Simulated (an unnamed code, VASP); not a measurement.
Two plane-wave programs on Sr

```
Sr
1.0
     4.15262    0.00000    0.00000
    -2.07631    3.59627    0.00000
     0.00000    0.00000   13.59004
Sr
4
Direct
  0.00000 0.00000 0.00000
  0.00000 0.00000 0.50000
  0.33333 0.66667 0.25000
  0.66667 0.33333 0.75000
```

Alike in both runs: task single point; functional PBE; k mesh 11 × 11 × 3; occupations fermi-dirac, width 0.1 eV; no spin polarisation.

|  | VASP | unnamed code |
| --- | --- | --- |
| version | VASP 6.6.1 | unnamed code |
| potentials or method | VASP PAW PBE potentials, release 64 (Sr_sv) | plane waves (420 eV) with PAW, scalar-relativistic |
| plane-wave cutoff (eV) | 520 | 420 |
| valence electrons in the cell | 40 | 40 |

```tsv
	VASP	unnamed code	unnamed code less VASP
pressure (GPa)	1.1	1.1	-0.01
```
